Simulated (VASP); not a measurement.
Here is a VASP 6.6.1 calculation.

Contents of INCAR:

```
SYSTEM = Si36H10Cl
PREC = Accurate ; ENCUT = 400
EDIFF = 1E-6 ; ISMEAR = -1
SIGMA = 0.02 ; LREAL = Auto
LASPH = .TRUE. ; NELM = 200
ALGO = Normal ; ISIF = 2
LWAVE = .FALSE. ; LCHARG = .FALSE.
ISPIN = 2 ; MAGMOM = 0 0 0 0 0 0 0 0 0 0 0 0 0 0 0 0 0 0 0 0.06 0 0 0.06 0 0.06 0.06 0.06 0.06 0 0 0 0 0 0 0 0 0 0.18 0.22 0.22 0.22 -0.19 0.22 0.22 0.22 0.22 0
LORBIT = 11 ; GGA = PS
NBANDS = 114 ; GGA_COMPAT = .FALSE.
NELMDL = -8
```

KPOINTS

```
regular mesh
0
G
  1 1 1
  0 0 0
```

POSCAR

```
Si36H10Cl
1.0
   11.5187690000      0.0000000000      0.0000000000
    5.7593850000      9.9755470000      0.0000000000
    0.0000000000      0.0000000000     17.4187650000
H Si Cl
10 36 1
Direct
    0.1111111263      0.1111111000      0.0574093514
    0.4444444018      0.1111111000      0.0574093514
    0.7777778509      0.1111111000      0.0574093514
    0.1111111430      0.4444443999      0.0574093514
    0.4444444185      0.4444443999      0.0574093514
    0.7777777808      0.4444443999      0.0574093514
    0.1111111096      0.7777778001      0.0574093514
    0.4444443851      0.7777778001      0.0574093514
    0.7777777473      0.7777778001      0.0574093514
    0.8146421061      0.0917090562      0.3961412879
    0.1111111263      0.1111111000      0.1435233784
    0.4444444018      0.1111111000      0.1435233784
    0.7777778509      0.1111111000      0.1435233784
    0.1111111430      0.4444443999      0.1435233784
    0.4444444185      0.4444443999      0.1435233784
    0.7777777808      0.4444443999      0.1435233784
    0.1111111096      0.7777778001      0.1435233784
    0.4444443851      0.7777778001      0.1435233784
    0.7777777473      0.7777778001      0.1435233784
   -0.1111697360      0.2221040109      0.1828166348
    0.2223838410      0.2222244053      0.1851626680
    0.5553084566      0.2223932181      0.1860653152
   -0.1106573548      0.5555904854      0.1853761159
    0.2225237878      0.5554276873      0.1843451014
    0.5553831867      0.5554308952      0.1865201695
   -0.1107849947      0.8888031904      0.1850496289
    0.2211162662      0.8894181943      0.1863483433
    0.5555144065      0.8892355477      0.1863432339
   -0.1133606374      0.2236261330      0.3181490766
    0.2283160296      0.2199836260      0.3194480780
    0.5581569411      0.2210673761      0.3223146991
   -0.1189984182      0.5588878485      0.3204751313
    0.2285448336      0.5516109543      0.3184274545
    0.5522085754      0.5564594102      0.3219182301
   -0.1131180109      0.8927410196      0.3220388472
    0.2151054669      0.8930482709      0.3213968958
    0.5538124087      0.8923393374      0.3220028515
   -0.0194491782      0.0127643126      0.3686803284
    0.3316959507     -0.0018941317      0.3577979840
    0.6682774236      0.0026168991      0.3638744193
    0.0007879721      0.3339452964      0.3379647753
    0.3364249816      0.3321792780      0.3602695139
    0.6685672719      0.3307059753      0.3605165464
    0.0000528096      0.6663342872      0.3311237048
    0.3297897753      0.6714476910      0.3577948839
    0.6601964733      0.6704803255      0.3592806379
    1.0168281869      0.0085561223      0.4870764948
```

Potentials or basis: VASP PAW PBE potentials, release 64 (H, Si, Cl).

The run is started by

```bash
$ cat potpaw_PBE.64/H/POTCAR potpaw_PBE.64/Si/POTCAR potpaw_PBE.64/Cl/POTCAR > POTCAR
$ mpirun -np 1 vasp_gam > vasp.out
```

Problem. Predict the site moments.

Solution. H +0.00, -0.00, +0.02 (each value once); Si +0.01, -0.02, +0.03, -0.01, +0.00, -0.00, +0.02, +0.05, +0.04, +0.22, -0.20, -0.15, -0.22, +0.21, -0.09, +0.23 (each value once); Cl +0.01 μB.

Problem. What does it give for the net moment?

Solution. 1.00 μB per cell.

Problem. Estimate the largest force.

Solution. 0.632 eV/Å.

Forces on the atoms (eV/Å):
```
H    0.055  0.027 -0.130
H    0.003  0.014 -0.111
H   -0.013 -0.013 -0.105
H   -0.035  0.006 -0.130
H    0.024 -0.020 -0.122
H    0.039  0.030 -0.121
H   -0.003 -0.015 -0.127
H    0.016  0.021 -0.106
H    0.008 -0.023 -0.113
H   -0.151 -0.006 -0.291
Si   0.048 -0.085  0.053
Si   0.116 -0.080  0.124
Si  -0.207  0.017  0.017
Si   0.064 -0.021  0.162
Si   0.126 -0.045  0.074
Si  -0.115  0.055  0.119
Si   0.055  0.010  0.093
Si  -0.133  0.047  0.327
Si  -0.035  0.167  0.201
Si   0.040  0.043  0.166
Si  -0.016 -0.022 -0.069
Si   0.021  0.025  0.086
Si   0.007 -0.022 -0.038
Si   0.004 -0.001 -0.060
Si  -0.030  0.048  0.004
Si   0.014 -0.083  0.189
Si   0.071 -0.065  0.038
Si   0.000  0.032  0.012
Si  -0.032  0.366 -0.166
Si  -0.065 -0.027  0.067
Si   0.015 -0.022 -0.158
Si  -0.015  0.050  0.034
Si  -0.016  0.086  0.077
Si  -0.002 -0.168 -0.013
Si  -0.394 -0.219 -0.225
Si  -0.295  0.193  0.017
Si   0.202  0.104  0.090
Si   0.400 -0.183  0.454
Si  -0.015 -0.041 -0.018
Si  -0.097 -0.145  0.026
Si   0.049 -0.126 -0.073
Si  -0.005 -0.018 -0.045
Si   0.064  0.201  0.042
Si   0.114  0.090 -0.227
Si   0.023 -0.035  0.006
Si  -0.100  0.021  0.015
Cl   0.193 -0.167 -0.044
```

Caveat: the k points lie up to 0.63 Å⁻¹ apart; there is no dipole correction, which matters where the two faces differ; the PAW data sets were made with another functional, which shifts forces and pressure a little.

Timing: the PBEsol single point behind this (47 atoms in its input) took 30 min of wall time on one MPI rank of AMD EPYC 9755. The host was shared with other jobs.
